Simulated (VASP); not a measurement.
# Si48H20CO in VASP: single point with PBE+D3(BJ)

Aim: the single point of Si48H20CO with PBE+D3(BJ).

Everything below comes from runs of VASP 6.6.1. Logs are shortened: lines on timing, memory, paths and dates and some standing lists are left out, and cuts for length are marked.

## 1. The cell of the first run

The cell holds a slab with vacuum, 70 atoms: a = 10.862 Å, b = 10.862 Å, c = 23.428 Å, α = 90.00°, β = 90.00°, γ = 90.00°.

## 2. Single point, PBE+D3(BJ)

Input file INCAR:

```
SYSTEM = Si48H20CO
PREC = Accurate
ENCUT = 520
EDIFF = 1E-6
ISMEAR = 0
SIGMA = 0.4
LREAL = Auto
LASPH = .True.
NELM = 120
ALGO = Normal
ISIF = 2
LWAVE = .False.
LCHARG = .True.
GGA = PE
IVDW = 12
LELF = .True.
LVHAR = .True.
NBANDS = 152
GGA_COMPAT = .False.
NELMDL = -8
```

Input file KPOINTS:

```
Automatic mesh
0
Gamma
  1 1 1
  0 0 0
```

Input file POSCAR:

```
Si48H20CO
1.0
    7.6805940000      7.6805940000      0.0000000000
   -7.6805940000      7.6805940000      0.0000000000
    0.0000000000      0.0000000000     23.4276500000
Si H O C
48 20 1 1
Direct
   -0.3123244600      0.3122361200      0.4090205100
   -0.1849460500     -0.3183043300      0.4098209900
    0.0472391100     -0.0472522800      0.4293162500
    0.3184229100      0.1848407100      0.4098088700
   -0.0364395700     -0.4604837600      0.4387537200
    0.2039722200     -0.2036397000      0.4285144200
    0.4604337800      0.0361626800      0.4387887100
    0.5420755600     -0.5421673600      0.4390682000
   -0.1238843900      0.3896162000      0.3771283300
   -0.1162130500     -0.1283558200      0.3756243800
    0.1283467000      0.1163065900      0.3756584200
    0.3888624600      0.3757384000      0.3776484900
    0.1151533800     -0.3702459300      0.3779728800
    0.3701821500     -0.1149478600      0.3777023600
    0.6104062400      0.1237316400      0.3772082000
    0.6241294200     -0.3887615100      0.3777118200
   -0.0004026900      0.2515297800      0.3237120800
    0.0039417600     -0.2506741000      0.3124943500
    0.2505683200     -0.0036487500      0.3123813700
    0.4993998600      0.2499364500      0.3123004200
    0.2493956900     -0.4993436000      0.3251430500
    0.4993633200     -0.2493320200      0.3250769100
    0.7485184700      0.0004044200      0.3237119500
    0.7499824800     -0.4992097200      0.3123168400
   -0.1266270400      0.1266426600      0.2644851100
   -0.1226297600     -0.3751258600      0.2569924000
    0.1241170400     -0.1241095600      0.2555831900
    0.3751993800      0.1227548500      0.2569292300
    0.1272501100     -0.6258958700      0.2644563100
    0.3735614700     -0.3735601100      0.2650983100
    0.6259760200     -0.1272401400      0.2644310300
    0.6231890300     -0.6231337900      0.2564481600
   -0.2490744700      0.2490960300      0.2025285200
   -0.2508407500     -0.2489367000      0.2025710800
   -0.0038543100      0.0038241300      0.2024982900
    0.2489325400      0.2509328400      0.2025625500
    0.0035866600     -0.5031405400      0.2027746300
    0.2519004700     -0.2518816900      0.2022717900
    0.5031502000     -0.0036071500      0.2027610000
    0.4958367400     -0.4958616800      0.2026848600
   -0.1250000000      0.3750000000      0.1455080000
   -0.1250000000     -0.1250000000      0.1455080000
    0.1250000000      0.1250000000      0.1455080000
    0.3750000000      0.3750000000      0.1455080000
    0.1250000000     -0.3750000000      0.1455080000
    0.3750000000     -0.1250000000      0.1455080000
    0.6250000000      0.1250000000      0.1455080000
    0.6250000000     -0.3750000000      0.1455080000
   -0.0483720000      0.2983720000      0.1067120000
   -0.2016280000      0.4516280000      0.1067120000
   -0.0483720000     -0.2016280000      0.1067120000
   -0.2016280000     -0.0483720000      0.1067120000
    0.2016280000      0.0483720000      0.1067120000
    0.0483720000      0.2016280000      0.1067120000
    0.4516280000      0.2983720000      0.1067120000
    0.2983720000      0.4516280000      0.1067120000
    0.2016280000     -0.4516280000      0.1067120000
    0.0483720000     -0.2983720000      0.1067120000
    0.4516280000     -0.2016280000      0.1067120000
    0.2983720000     -0.0483720000      0.1067120000
    0.7016280000      0.0483720000      0.1067120000
    0.5483720000      0.2016280000      0.1067120000
    0.7016280000     -0.4516280000      0.1067120000
    0.5483720000     -0.2983720000      0.1067120000
    0.0099517500     -0.0099821000      0.4884954100
    0.4179811500     -0.2939490400      0.4920438700
    0.3045667500     -0.4133228100      0.4943491900
    0.3373002000     -0.3251902600      0.5570249200
    0.2348771500     -0.2331719600      0.4970452200
    0.3283681400     -0.3208566600      0.5104493100
```

Potentials or basis: VASP PAW PBE potentials, release 64 (Si, H, O, C).

Run with:

```console
$ cat potpaw_PBE.64/Si/POTCAR potpaw_PBE.64/H/POTCAR potpaw_PBE.64/O/POTCAR potpaw_PBE.64/C/POTCAR > POTCAR
$ mpirun -np 1 vasp_gam > vasp.out
```

OUTCAR:

```text
SYSTEM = Si48H20CO
   PREC = Accurate
   ENCUT = 520
   EDIFF = 1E-6
   ISMEAR = 0
   LREAL = Auto
   LASPH = .True.
   NELM = 120
   ISIF = 2
   GGA = PE
   IVDW = 12
   NELMDL = -8
 IVDW          = 12

 ion  position               nearest neighbor table
   1  0.688  0.312  0.409-  15 2.34   9 2.34   8 2.34  20 3.13  24 3.13
   2  0.815  0.682  0.410-   5 2.33  16 2.34  10 2.34  24 3.09
   3  0.047  0.953  0.429-  65 1.50  10 2.35  11 2.35   6 2.41
   4  0.318  0.185  0.410-   7 2.33  12 2.34  11 2.34  20 3.10
   5  0.964  0.540  0.439-   2 2.33   9 2.37  13 2.39
   6  0.204  0.796  0.429-  69 1.67  14 2.37  13 2.37   3 2.41
   7  0.460  0.036  0.439-   4 2.33  15 2.37  14 2.39
   8  0.542  0.458  0.439-   1 2.34  12 2.37  16 2.37
   9  0.876  0.390  0.377-   1 2.34  17 2.37   5 2.37  24 2.38
  10  0.884  0.872  0.376-   2 2.34   3 2.35  23 2.37  18 2.38
  11  0.128  0.116  0.376-   4 2.34   3 2.35  17 2.37  19 2.38
  12  0.389  0.376  0.378-   4 2.34   8 2.37  21 2.38  20 2.38
  13  0.115  0.630  0.378-  18 2.35   6 2.37  21 2.37   5 2.39
  14  0.370  0.885  0.378-  19 2.34   6 2.37  22 2.37   7 2.39
  15  0.610  0.124  0.377-   1 2.34  23 2.37   7 2.37  20 2.38
  16  0.624  0.611  0.378-   2 2.34   8 2.37  22 2.38  24 2.38
  17  1.000  0.252  0.324-  11 2.37   9 2.37  29 2.37  25 2.38
  18  0.004  0.749  0.312-  27 2.32  26 2.33  13 2.35  10 2.38
  19  0.251  0.996  0.312-  27 2.32  28 2.32  14 2.34  11 2.38
  20  0.499  0.250  0.312-  28 2.33  32 2.33  15 2.38  12 2.38   4 3.10   1 3.13
  21  0.249  0.501  0.325-  13 2.37  12 2.38  30 2.38  29 2.38
  22  0.499  0.751  0.325-  14 2.37  16 2.38  30 2.38  31 2.38
  23  0.749  0.000  0.324-  10 2.37  15 2.37  31 2.37  25 2.38
  24  0.750  0.501  0.312-  26 2.33  32 2.33   9 2.38  16 2.38   2 3.09   1 3.13
  25  0.873  0.127  0.264-  23 2.38  33 2.38  17 2.38  35 2.38
  26  0.877  0.625  0.257-  18 2.33  24 2.33  37 2.33  34 2.33
  27  0.124  0.876  0.256-  19 2.32  18 2.32  35 2.33  38 2.33
  28  0.375  0.123  0.257-  19 2.32  20 2.33  39 2.33  36 2.33
  29  0.127  0.374  0.264-  17 2.37  36 2.37  37 2.38  21 2.38
  30  0.374  0.626  0.265-  38 2.38  22 2.38  21 2.38  40 2.38
[... 23 lines left out ...]
  54  0.048  0.202  0.107-  43 1.49
[... 12 lines left out ...]
  67  0.305  0.587  0.494-  70 1.10
  68  0.337  0.675  0.557-  70 1.10
  69  0.235  0.767  0.497-  70 1.43   6 1.67
  70  0.328  0.679  0.510-  68 1.10  67 1.10  66 1.10  69 1.43

  LATTYP: Found a simple tetragonal cell.
 ALAT       =    10.8620002019
 C/A-ratio  =     2.1568449240

  Lattice vectors:

 A1 = (   7.6805940000,   7.6805940000,   0.0000000000)
 A2 = (  -7.6805940000,   7.6805940000,   0.0000000000)
 A3 = (   0.0000000000,   0.0000000000,  23.4276500000)

Analysis of symmetry for initial positions (statically):
=====================================================================
 Subroutine PRICEL returns:
 Original cell was already a primitive cell.

 Routine SETGRP: Setting up the symmetry group for a
 simple tetragonal supercell.

 Subroutine GETGRP returns: Found  1 space group operations
 (whereof  1 operations were pure point group operations)
 out of a pool of 16 trial point group operations.

The static configuration has the point symmetry C_1 .

Analysis of symmetry for dynamics (positions and initial velocities):
=====================================================================
 Subroutine PRICEL returns:
 Original cell was already a primitive cell.

 Routine SETGRP: Setting up the symmetry group for a
 simple tetragonal supercell.

 Subroutine GETGRP returns: Found  1 space group operations
 (whereof  1 operations were pure point group operations)
 out of a pool of 16 trial point group operations.

The dynamic configuration has the point symmetry C_1 .

[... 166 lines left out ...]

Automatic generation of k-mesh.
 Grid dimensions read from file:
 generate k-points for:    1    1    1

 Generating k-lattice:

  Cartesian coordinates                     Fractional coordinates (reciprocal lattice)
     0.065099132  0.065099132  0.000000000     1.000000000  0.000000000  0.000000000
    -0.065099132  0.065099132  0.000000000     0.000000000  1.000000000  0.000000000
     0.000000000  0.000000000  0.042684606     0.000000000  0.000000000  1.000000000

  Length of vectors
     0.092064075  0.092064075  0.042684606

  Shift w.r.t. Gamma in fractional coordinates (k-lattice)
     0.000000000  0.000000000  0.000000000

 Subroutine IBZKPT returns following result:
 ===========================================

 Found      1 irreducible k-points:

 Following reciprocal coordinates:
            Coordinates               Weight
  0.000000  0.000000  0.000000      1.000000
   k-points           NKPTS =      1   k-points in BZ     NKDIM =      1   number of bands    NBANDS=    152
   number of dos      NEDOS =    301   number of ions     NIONS =     70
   total plane-waves  NPLWV = ******
   dimension x,y,z NGX =    84 NGY =   84 NGZ =  180
   dimension x,y,z NGXF=   168 NGYF=  168 NGZF=  360
   ions per type =              48  20   1   1
   NGX,Y,Z   is equivalent  to a cutoff of  12.86, 12.86, 12.77 a.u.
   NGXF,Y,Z  is equivalent  to a cutoff of  25.71, 25.71, 25.55 a.u.
 SYSTEM =  Si48H20CO
   PREC   = accura    normal or accurate (medium, high low for compatibility)
   ISTART =      0    job   : 0-new  1-cont  2-samecut
   ICHARG =      2    charge: 1-file 2-atom 10-const
   ISPIN  =      1    spin polarized calculation?
   LNONCOLLINEAR =      F non collinear calculations
   LSORBIT =      F    spin-orbit coupling
   LASPH  =      T    aspherical Exc in radial PAW
   ENCUT  =  520.0 eV  38.22 Ry    6.18 a.u.  20.20 20.20 43.56*2*pi/ulx,y,z
   NELM   =    120;   NELMIN=  2; NELMDL= -8     # of ELM steps
   EDIFF  = 0.1E-05   stopping-criterion for ELM
   LREAL  =      T    real-space projection
   EDIFFG = 0.1E-04   stopping-criterion for IOM
   NSW    =      0    number of steps for IOM
   IBRION =     -1    ionic relax: 0-MD 1-quasi-New 2-CG
   NFREE  =      0    steps in history (QN), initial steepest desc. (CG)
   ISIF   =      2    stress and relaxation
   ISYM   =      2    0-nonsym 1-usesym 2-fastsym
   POTIM  = 0.5000    time-step for ionic-motion
   TEBEG  =    0.0;   TEEND  =   0.0 temperature during run
   PSTRESS=    0.0 pullay stress
   NELECT =     222.0000    total number of electrons
   NUPDOWN=      -1.0000    fix difference up-down
   EMIN   =  10.00;   EMAX   =-10.00  energy-range for DOS
   EFERMI =   0.00;   METHOD = LEGACY
   ISMEAR =     0;   SIGMA  =   0.40  broadening in eV -4-tet -1-fermi 0-gaus
   EFERMI_NEDOS =   21; number of points for ismear=-14 and -15
   IALGO  =     38    algorithm
   IMIX   =      4    mixing-type and parameters
     AMIX     =   0.40;   BMIX     =  1.00
     AMIX_MAG =   1.60;   BMIX_MAG =  1.00
  volume/ion in A,a.u.               =      39.49       266.47
  Fermi-wavevector in a.u.,A,eV,Ry     =   0.706333  1.334776  6.788039  0.498907
  Thomas-Fermi vector in A             =   1.792086
   LORBIT       =      0    0 simple, 1 ext, 2 COOP (PROOUT), +10 PAW based schemes
   GGA     = PE    functional components
   LHFCALC =     F    Hartree Fock is set to
   AEXX    =    0.0000 exact exchange contribution
   IVDW    =    12    specifies the selected vdW correction
   LEPSILON=     F    determine dielectric tensor
   LRPA    =     F    only Hartree local field effects (RPA)
 non-spin polarized calculation
 Gauss-broadening in eV      SIGMA  =   0.40
  energy-cutoff  :      520.00
  volume of cell :     2764.07
 maximum number of plane-waves:     37192
 NGX is ok and might be reduce to    84

 number of electron     221.9999997 magnetization

 Free energy of the ion-electron system (eV)
  ---------------------------------------------------
  ext. energy  EPLUGINS =         0.00000000
  ---------------------------------------------------
  free energy    TOTEN  =      -332.39037602 eV

  energy without entropy =     -331.94730893  energy(sigma->0) =     -332.16884248

 E-fermi :  -0.8414     XC(G=0):  -4.2070

 val. band max:       -1.1668098008   @ k =   0.0000   0.0000   0.0000
 cond. band min:      -0.6440648483   @ k =   0.0000   0.0000   0.0000
 fundamental gap:      0.5227449525
 Fermi energy:        -0.8413607808

 k-point     1 :       0.0000    0.0000    0.0000
  band No.  band energies     occupation
      1     -21.6096      2.00000
      2     -13.2634      2.00000
      3     -12.5924      2.00000
      4     -11.7521      2.00000
      5     -11.7514      2.00000
      6     -11.6639      2.00000
[... 115 lines left out ...]
    122       1.0596      0.00000
    123       1.0757      0.00000
 [bands above 123 left out]

------------------------ aborting loop because EDIFF is reached ----------------------------------------

 Edisp (eV)  -12.81084

 E8    (eV) :    -5.3145

  FORCE on cell =-STRESS in cart. coord.  units (eV):
  Direction    XX          YY          ZZ          XY          YZ          ZX
  --------------------------------------------------------------------------------------
  -------------------------------------------------------------------------------------
  Total      18.24474     6.18022    -2.59075     0.00421    -0.01394    -0.05043
  in kB      10.57547     3.58234    -1.50172     0.00244    -0.00808    -0.02923
  external pressure =        4.22 kB  Pullay stress =        0.00 kB

 VOLUME and BASIS-vectors are now :
 -----------------------------------------------------------------------------
  energy-cutoff  :      520.00
  volume of cell :     2764.07
      direct lattice vectors                 reciprocal lattice vectors
     7.680594000  7.680594000  0.000000000     0.065099132  0.065099132  0.000000000
    -7.680594000  7.680594000  0.000000000    -0.065099132  0.065099132  0.000000000
     0.000000000  0.000000000 23.427650000     0.000000000  0.000000000  0.042684606

 POSITION                                       TOTAL-FORCE (eV/Angst)
 -----------------------------------------------------------------------------------
      2.88360      7.67992      9.58239         0.110953      0.000612     -0.061755
      1.02427     11.49593      9.60114        -0.179261      0.011552     -0.049000
     -6.95484      7.68049     10.05787        -0.008007      0.000302      0.002998
      1.02599      3.86536      9.60086        -0.179835     -0.012838     -0.047448
      3.25691     11.54452     10.27897         0.031468      0.011301     -0.080953
     -4.54989      7.68315     10.03909        -0.081095     -0.006562     -0.087676
[... 62 lines left out ...]
     -4.08570      7.69369     11.64460        -0.054106      0.001690     -0.006789
     -2.69416      7.73829     11.95863         0.105042      0.003972      0.038992
 -----------------------------------------------------------------------------------
    total drift:                               -0.005672      0.002122      0.020611

  FREE ENERGIE OF THE ION-ELECTRON SYSTEM (eV)
  ---------------------------------------------------
  free  energy   TOTEN  =      -345.2012119481 eV

  energy  without entropy=     -344.7581448533  energy(sigma->0) =     -344.97967840
```

Run time: 35 min. Hardware: 1 thread of Oxide Virtual Turin-like, shared host; peak memory 2 GiB.

Results:

* Free energy: -345.2012 eV
* Largest force: 0.333 eV/Å
* Dispersion energy per atom: -0.183 eV

Forces in eV/Å, atoms in the order of the input:
```
Si   0.111  0.001 -0.062
Si  -0.179  0.012 -0.049
Si  -0.008  0.000  0.003
Si  -0.180 -0.013 -0.047
Si   0.031  0.011 -0.081
Si  -0.081 -0.007 -0.088
Si   0.033 -0.011 -0.084
Si  -0.020  0.002 -0.086
Si   0.047 -0.096 -0.005
Si   0.036 -0.057 -0.026
Si   0.038  0.056 -0.029
Si  -0.018 -0.098 -0.003
Si   0.061  0.070  0.005
Si   0.064 -0.067  0.019
Si   0.045  0.093 -0.010
Si  -0.017  0.097 -0.005
Si   0.010 -0.005  0.001
Si  -0.077 -0.026  0.029
Si  -0.078  0.026  0.031
Si  -0.003  0.002  0.069
Si   0.009 -0.011  0.001
Si   0.011  0.009  0.001
Si   0.010  0.004  0.001
Si  -0.004 -0.001  0.069
Si  -0.018  0.000  0.019
Si  -0.022  0.041  0.045
Si   0.052 -0.001  0.018
Si  -0.021 -0.042  0.046
Si   0.013  0.009  0.011
Si  -0.016 -0.001  0.007
Si   0.012 -0.009  0.012
Si   0.048  0.000  0.061
Si   0.014 -0.001  0.001
Si  -0.007 -0.007  0.015
Si   0.005  0.002  0.016
Si  -0.008  0.003  0.016
Si   0.004 -0.012  0.009
Si   0.000 -0.001  0.003
Si   0.005  0.014  0.010
Si   0.002  0.001  0.008
Si   0.271  0.022 -0.042
Si  -0.300 -0.023 -0.097
Si  -0.300  0.023 -0.093
Si  -0.278 -0.014 -0.062
Si   0.313  0.014 -0.108
Si   0.314 -0.015 -0.110
Si   0.271 -0.020 -0.042
Si  -0.275  0.016 -0.056
H   -0.279 -0.018 -0.001
H    0.256  0.021  0.083
H   -0.256  0.028  0.085
H    0.284 -0.028 -0.010
H   -0.256 -0.027  0.085
H    0.284  0.027 -0.010
H   -0.256  0.032  0.083
H    0.289 -0.037 -0.001
H   -0.293  0.006 -0.015
H    0.258 -0.016  0.081
H   -0.293 -0.006 -0.015
H    0.258  0.016  0.081
H   -0.279  0.019 -0.001
H    0.256 -0.021  0.083
H   -0.256 -0.032  0.083
H    0.288  0.038  0.000
H    0.013  0.000 -0.003
H    0.005  0.009 -0.001
H    0.003 -0.011 -0.007
H    0.007  0.003  0.026
O   -0.054  0.002 -0.007
C    0.105  0.004  0.039
```

Levels at points of the mesh, in eV from the Fermi level:
```
           k point  band 109  band 110  band 111  band 112  band 113  band 114
(0.00, 0.00, 0.00)     -0.53     -0.41     -0.33      0.20      0.84      0.92
```

Caveat: the k points lie up to 0.58 Å⁻¹ apart; so wide a smearing shifts energies and pressures; there is no dipole correction, which matters where the two faces differ.
